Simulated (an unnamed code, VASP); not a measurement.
**Two plane-wave programs on Sn17S16**

```
CELL_PARAMETERS angstrom
0.00000 0.00000 8.91313
0.00000 -8.04451 -4.45657
11.44744 0.00000 0.00000
ATOMIC_POSITIONS crystal
Sn 0.36708 0.37095 0.61566
Sn 0.87113 0.37905 0.61566
Sn 0.08958 0.87500 0.58961
Sn 0.62591 0.87500 0.62939
Sn 0.37709 0.12549 0.38828
Sn 0.87857 0.13192 0.39141
Sn 0.12660 0.62451 0.38828
Sn 0.62165 0.61808 0.39141
Sn 0.57008 0.18620 0.86946
Sn 0.00797 0.11116 0.87276
Sn 0.25888 0.56380 0.86946
Sn 0.77182 0.63884 0.87276
Sn 0.24373 0.37511 0.13186
Sn 0.74362 0.37489 0.13186
Sn 0.99315 0.87500 0.13252
Sn 0.54151 0.87500 0.14938
Sn 0.29390 0.87500 0.97310
S 0.20174 0.38078 0.35974
S 0.69596 0.36922 0.35974
S 0.94044 0.87500 0.36193
S 0.45283 0.87500 0.36575
S 0.55122 0.12457 0.64878
S 0.03505 0.13490 0.63940
S 0.30165 0.62543 0.64878
S 0.77515 0.61510 0.63940
S 0.31604 0.12913 0.16354
S 0.84567 0.13602 0.15957
S 0.06191 0.62087 0.16354
S 0.58465 0.61398 0.15957
S 0.42207 0.37419 0.84394
S 0.92287 0.37581 0.84394
S 0.09776 0.87500 0.81404
S 0.67524 0.87500 0.85715
```

Alike in both runs: functional PBE; k mesh 2 × 2 × 2; occupations gaussian, width 0.01 eV; no spin polarisation.

The unnamed code relaxed the structure, and its values are those at the end. VASP's run is a single point on that final structure, the one shown.

|  | VASP | unnamed code |
| --- | --- | --- |
| version | VASP 6.6.1 | unnamed code |
| potentials or method | VASP PAW PBE potentials, release 64 (Sn_d, S) | scalar-relativistic, plane waves, PAW |
| plane-wave cutoff (eV) | 520 | 420 |
| valence electrons in the cell | 334 | 334 |

VASP gave:

- gap on the k mesh at the Fermi level (eV): none
- rms of the force components (eV/Å): 0.005

Question: Which values does the unnamed code return?

Answer: gap on the k mesh at the Fermi level (eV): none; rms of the force components (eV/Å): 0.002.

A gap of «none» marks a metal or a gap that the smearing closes. The functional is the same, so the differences come from potentials, cutoffs and numerics.

The k mesh is coarse, so the values compare programs but aren't converged.

Time and hardware:

- unnamed code: 6.6 min of wall time on 4 threads of an Arm Neoverse V1, started by `dft run input.yaml --threads 4 --pin off --max-ram 10240MiB --backend cpu --events-out ev --progress --plain --runs-dir out`.

Each time is that of a single run on a shared host, so it is rough. The unnamed code's time covers its whole relaxation, of 18 steps. The unnamed code was a development build. These times show the scale of the cost.
